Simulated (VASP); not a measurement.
The system is ScAl3N4.

```
CELL_PARAMETERS angstrom
5.08849 0.00000 0.00000
0.00000 3.11604 0.00000
0.00000 0.00000 5.39713
ATOMIC_POSITIONS crystal
Al 0.00000 0.00000 0.66667
Al 0.00000 0.50000 0.16667
Al 0.50000 0.50000 0.83333
Sc 0.50000 0.00000 0.33333
N 0.62500 0.00000 0.66667
N 0.62500 0.50000 0.16667
N 0.12500 0.50000 0.83333
N 0.12500 0.00000 0.33333
```

```yaml
Program: VASP 6.6.1
Task: relaxation of cell and atoms
Functional: PBE
Potentials_or_basis: VASP PAW PBE potentials, release 64 (Al, Sc_sv, N)
Cutoff: 600 eV
k_mesh: 4 × 8 × 4
Occupations: fermi-dirac, width 0.02 eV
Spin: no spin polarisation
```

At the start: pressure 19.6 GPa; volume 10.70 Å³/atom.

How do energy, volume and symmetry change on relaxing?

Over 17 steps the energy falls by 146.6 meV/atom and the volume is 11.55 Å³/atom (+8.0 %); space group Pm (No. 6, to 0.1 Å) before and after.

Step by step:
| step | energy change (eV) | largest force (eV/Å) | pressure (GPa) | volume (Å³) |
| --- | --- | --- | --- | --- |
| 1 | 0.0000 | 3.9975 | 19.55 | 85.58 |
| 2 | -0.4857 | 1.6689 | -14.94 | 102.77 |
| 3 | -1.0674 | 0.7159 | -3.38 | 94.64 |
| 4 | -1.0680 | 0.7633 | -2.99 | 94.43 |
| 5 | -1.1485 | 0.3353 | 0.43 | 92.38 |
| 6 | -1.1509 | 0.4231 | 1.20 | 91.96 |
| 7 | -1.1673 | 0.1221 | -0.14 | 92.55 |
| 8 | -1.1677 | 0.1216 | -0.38 | 92.65 |
| 9 | -1.1721 | 0.1038 | -0.04 | 92.44 |
| 10 | -1.1725 | 0.1073 | 0.10 | 92.36 |
| 11 | -1.1730 | 0.0345 | -0.05 | 92.42 |
| 12 | -1.1730 | 0.0287 | -0.03 | 92.41 |
| 13 | -1.1731 | 0.0116 | 0.01 | 92.39 |
| 14 | -1.1731 | 0.0129 | 0.03 | 92.38 |
| 15 | -1.1731 | 0.0074 | -0.01 | 92.40 |
| 16 | -1.1731 | 0.0072 | -0.01 | 92.40 |
| 17 | -1.1731 | 0.0031 | 0.01 | 92.39 |

Final structure:
```
CELL_PARAMETERS angstrom
5.08166 0.00000 0.01396
0.00000 3.22193 0.00000
0.01491 0.00000 5.64311
ATOMIC_POSITIONS crystal
Al 0.00337 0.00000 0.67314
Al 0.00160 0.50000 0.15957
Al 0.50597 0.50000 0.83378
Sc 0.51335 0.00000 0.33426
N 0.62778 0.00000 0.68856
N 0.63065 0.50000 0.14344
N 0.12630 0.50000 0.83218
N 0.09099 0.00000 0.33505
```

Run time: the PBE cell relaxation behind this (8 atoms in its input) needed 26 min of wall time on one MPI rank of virtual AMD Turin. Command: `mpirun -np 1 vasp_std > vasp.out`. The host was shared with other jobs.
